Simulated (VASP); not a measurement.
Input of a VASP 6.6.1 run:

Contents of INCAR:

```
PREC = Accurate ; ENCUT = 520
EDIFF = 1E-7 ; ISMEAR = 0
SIGMA = 0.2 ; LREAL = F
LASPH = T ; NELM = 60
ALGO = Normal ; ISIF = 2
LWAVE = F ; LCHARG = F
GGA = PE ; NBANDS = 45
```

KPOINTS

```
regular mesh
0
Gamma
  6 6 2
```

File POSCAR:

```
Li3Ge4N
1.0
    3.9687589890      0.0004887288      0.0005196883
   -1.9839593187      3.4355187874      0.0001677517
    0.0012315877      0.0012034578      9.7273142773
Li Ge N
3 4 1
Direct
    0.9997034777      0.9996943010      0.1756636543
    0.3332313051      0.6665457279      0.0310911857
    0.6668493129      0.3334992364      0.9580800091
    0.0003775012      1.0003494025      0.7829401961
    0.3330912387      0.6665439809      0.3261049270
    0.6663840572      0.3331912045      0.4274874489
    0.6670694136      0.3337123300      0.6834066235
    0.9999603603      0.9997971502      0.9802259554
```

Potentials or basis: VASP PAW PBE potentials, release 64 (Li_sv, Ge_d, N).

Run with:

```console
$ cat potpaw_PBE.64/Li_sv/POTCAR potpaw_PBE.64/Ge_d/POTCAR potpaw_PBE.64/N/POTCAR > POTCAR
$ mpirun -np 1 vasp_std > vasp.out
```

Predict the largest force.

0.027 eV/Å.

Predict the band gap on the k mesh.

0.26 eV (least direct gap 0.32 eV).

Forces in eV/Å, atoms in the order of the input:
```
Li   0.000  0.000  0.014
Li   0.000  0.000  0.001
Li   0.000 -0.001  0.002
Ge   0.001  0.000  0.012
Ge   0.000 -0.001 -0.006
Ge   0.001  0.001  0.002
Ge  -0.001 -0.002  0.001
N   -0.001  0.001 -0.027
```

 A k mesh can miss the band edges.

The PBE single point behind this (8 atoms in its input) took 5.1 min (wall time) on one MPI rank of Intel Xeon Platinum 8259CL (Skylake/Cascade Lake). The host was shared with other jobs, which can slow a run.
